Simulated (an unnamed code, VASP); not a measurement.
**Zr2S3 in VASP and in the unnamed code**

The input INCAR:

```
SYSTEM = Zr2S3
PREC     = Accurate       ! precision mode
ENCUT    = 600            ! plane-wave cutoff, eV
EDIFF    = 1E-6           ! SCF threshold, eV
ISMEAR   = 0              ! smearing method
SIGMA    = 0.1            ! smearing width, eV
LREAL    = .False.        ! projectors in reciprocal space
LASPH    = .True.         ! aspherical terms in the spheres
NELM     = 100            ! most SCF steps
ALGO     = Normal         ! electronic algorithm
ISIF     = 3              ! what is computed and relaxed
LWAVE    = .False.        ! write WAVECAR
LCHARG   = .False.        ! write CHGCAR
GGA      = PE             ! functional
IBRION   = 2              ! ionic algorithm
NSW      = 90             ! ionic steps
EDIFFG   = -0.04          ! ionic threshold
```

KPOINTS

```
Automatic mesh
0
Gamma
  6 6 4
  0 0 0
```

File POSCAR:

```
Zr2S3
1.0
    4.5910032096     -1.7329296390      0.0000000000
    4.5910032096      1.7329296390      0.0000000000
   -2.5246839575      0.0000000000      6.1883328292
Zr S
2 3
Direct
    0.3375224894      0.3375224894      0.4908878117
    0.1614656551      0.1614656551      0.8824943978
    0.4590469166      0.4590469166      0.9011913983
    0.6409856886      0.6409856886      0.5707529868
    0.8112061190      0.8112061190      0.1975468668
```

Input for the unnamed code:

```yaml
crystal:
  lattice:
    - [4.5910032096, -1.732929639, 0.0]
    - [4.5910032096, 1.732929639, 0.0]
    - [-2.5246839575, 0.0, 6.1883328292]
  atoms:
    - { symbol: Zr, position: [0.3375224894, 0.3375224894, 0.4908878117] }
    - { symbol: Zr, position: [0.1614656551, 0.1614656551, 0.8824943978] }
    - { symbol: S, position: [0.4590469166, 0.4590469166, 0.9011913983] }
    - { symbol: S, position: [0.6409856886, 0.6409856886, 0.5707529868] }
    - { symbol: S, position: [0.811206119, 0.811206119, 0.1975468668] }
basis:
  ecutwfc: 420
kpoints:
  mp_grid: { grid: [6, 6, 4] }
hamiltonian:
  xc: pbe
scf:
  occupations: { method: gaussian, width: 0.1 }
  lower_state_search: "off"
output:
  forces: true
  stress: true
  eigenvalues: true
relax:
  adjacent_minimum: "off"
  f_tol: 0.04
  max_steps: 70
  cell: { stress_tol: 0.4 }
```

Alike in both runs: task relaxation of cell and atoms; functional PBE; k mesh 6 × 6 × 4; occupations gaussian, width 0.1 eV; no spin polarisation.

```csv
,VASP,unnamed code
version,VASP 6.6.1,unnamed code
potentials or method,"VASP PAW PBE potentials, release 64 (Zr_sv, S), cutoff 600 eV","scalar-relativistic, plane waves, PAW"
valence electrons in the cell,42,42
```

VASP gave:

| Item | Value |
| --- | --- |
| gap on the k mesh at the Fermi level, each at its own relaxed structure (eV) | none |
| relaxed volume (Å³/atom) | 19.67 |
| relaxed length of the cell vector where the two differ most (Å) | 6.685 |

Task: Which values does the unnamed code return?

Result: gap on the k mesh at the Fermi level, each at its own relaxed structure (eV): none; relaxed volume (Å³/atom): 19.71; relaxed length of the cell vector where the two differ most (Å): 6.694.

A gap of «none» marks a metal or a gap that the smearing closes.

Time and hardware:

- unnamed code: 102 s of wall time on 1 thread (processor not recorded), started by `dft run input.yaml --threads 1 --pin off --max-ram 2560MiB --backend cpu --events-out ev --progress --plain --runs-dir out`.

Each run was timed once on a host shared with other jobs, which can slow it. The unnamed code's time covers its whole relaxation, of 4 steps. The unnamed code was a development build.
